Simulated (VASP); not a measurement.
A run of VASP 6.6.1 is set up as follows.

The input INCAR:

```
PREC = Accurate
ENCUT = 600
EDIFF = 1E-6
ISMEAR = -5
SIGMA = 0.1
LREAL = F
LASPH = T
NELM = 120
ALGO = Normal
ISIF = 2
LWAVE = F
LCHARG = F
GGA = PE
NBANDS = 52
GGA_COMPAT = F
```

The input KPOINTS:

```
Automatic mesh
0
Gamma
  6 6 6
```

File POSCAR:

```
K2MnMoO6
1.0
    0.0000000000      4.0346500000      4.0346500000
    4.0346500000      0.0000000000      4.0346500000
    4.0346500000      4.0346500000      0.0000000000
O K Mo Mn
6 2 1 1
Direct
    0.7360000000      0.2640000000      0.2640000000
    0.2640000000      0.7360000000      0.2640000000
    0.2640000000      0.7360000000      0.7360000000
    0.7360000000      0.2640000000      0.7360000000
    0.2640000000      0.2640000000      0.7360000000
    0.7360000000      0.7360000000      0.2640000000
    0.2500000000      0.2500000000      0.2500000000
    0.7500000000      0.7500000000      0.7500000000
    0.5000000000      0.5000000000      0.5000000000
    0.0000000000      0.0000000000      0.0000000000
```

Potentials or basis: VASP PAW PBE potentials, release 64 (O, K_sv, Mo_sv, Mn_pv).

Launch:

```bash
$ cat potpaw_PBE.64/O/POTCAR potpaw_PBE.64/K_sv/POTCAR potpaw_PBE.64/Mo_sv/POTCAR potpaw_PBE.64/Mn_pv/POTCAR > POTCAR
$ mpirun -np 1 vasp_std > vasp.out
```

Problem. What does it give for the band gap on the k mesh?

Solution. Zero (an odd number of electrons rules out a gap without spin polarisation).

Problem. Predict the pressure.

Solution. -8.5 GPa.

Problem. What does it give for the largest force?

Solution. 2.509 eV/Å.

Forces in eV/Å, atoms in the order of the input:
```
O   -2.509  0.000  0.000
O    0.000 -2.509  0.000
O    2.509  0.000  0.000
O    0.000  2.509  0.000
O    0.000  0.000 -2.509
O    0.000  0.000  2.509
K    0.000  0.000  0.000
K    0.000  0.000  0.000
Mo   0.000  0.000  0.000
Mn   0.000  0.000  0.000
```

Caveat: the cell stands under tension; an odd number of electrons without spin polarisation forces a metal; a magnetic or distorted state may lie lower; the run has no spin polarisation; semilocal functionals often make such compounds metallic where correlation or magnetic order opens a gap, which also shifts bond lengths; tetrahedron occupations give inexact forces and stress in metals. Spin polarisation is off, so any magnetic state and its effect on volume and gap are missing.

The PBE single point behind this (10 atoms in its input) took 5.5 min (wall time) on one MPI rank of Intel Xeon 8481C. The host was shared, so the time is rough.
